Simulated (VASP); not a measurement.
Input of a VASP 6.6.1 run:

INCAR

```
ALGO     = Normal         # electronic algorithm
EDIFF    = 1E-6           # SCF threshold, eV
EDIFFG   = -0.05          # ionic threshold
ENCUT    = 600            # plane-wave cutoff, eV
GGA      = PE             # functional
IBRION   = 2              # ionic algorithm
ISIF     = 3              # what is computed and relaxed
ISMEAR   = 0              # smearing method
LASPH    = T              # aspherical terms in the spheres
LCHARG   = F              # write CHGCAR
LREAL    = F              # projectors in reciprocal space
LWAVE    = F              # write WAVECAR
NELM     = 100            # most SCF steps
NSW      = 100            # ionic steps
PREC     = Accurate       # precision mode
SIGMA    = 0.1            # smearing width, eV
```

KPOINTS

```
k-points
0
Gamma
  6 6 6
```

Contents of POSCAR:

```
Cr3BRh
1.0
    3.8205348109      0.0000000000      0.0000000000
    0.0000000000      3.8205348109      0.0000000000
    0.0000000000      0.0000000000      3.8205348109
Rh B Cr
1 1 3
Direct
    0.0000000000      0.0000000000      0.0000000000
    0.5000000000      0.5000000000      0.5000000000
    0.5000000000      0.5000000000      0.0000000000
    0.5000000000      0.0000000000      0.5000000000
    0.0000000000      0.5000000000      0.5000000000
```

Potentials or basis: VASP PAW PBE potentials, release 64 (Rh_pv, B, Cr_pv).

The run is started by

```sh
$ cat potpaw_PBE.64/Rh_pv/POTCAR potpaw_PBE.64/B/POTCAR potpaw_PBE.64/Cr_pv/POTCAR > POTCAR
$ mpirun -np 1 vasp_std > vasp.out
```

Question: Predict the relaxed volume.

Answer: 11.65 Å³/atom.

Question: Estimate the band gap on the k mesh.

Answer: Zero (bands 27 and 28 overlap by 0.78 eV).

Question: Estimate the relaxed cell.

Answer: a = 3.876 Å, b = 3.876 Å, c = 3.876 Å, α = 90.00°, β = 90.00°, γ = 90.00°.

Final structure:
```cif
data_structure
_symmetry_space_group_name_H-M 'P 1'
_symmetry_Int_Tables_number 1
_cell_length_a 3.8763
_cell_length_b 3.8763
_cell_length_c 3.8763
_cell_angle_alpha 90.000
_cell_angle_beta 90.000
_cell_angle_gamma 90.000
_cell_volume 58.25
loop_
_atom_site_label
_atom_site_type_symbol
_atom_site_fract_x
_atom_site_fract_y
_atom_site_fract_z
_atom_site_occupancy
Rh1 Rh 0.00000 0.00000 0.00000 1
B1 B 0.50000 0.50000 0.50000 1
Cr1 Cr 0.50000 0.50000 0.00000 1
Cr2 Cr 0.50000 0.00000 0.50000 1
Cr3 Cr 0.00000 0.50000 0.50000 1
```

Caveat: the run has no spin polarisation. Spin polarisation is off, so any magnetic state and its effect on volume and gap are missing.

Cost: a run of the PBE cell relaxation behind this (5 atoms in its input) needed 60 s (wall time) on one MPI rank of Intel Xeon 6975P-C (Granite Rapids). The host was shared with other jobs.
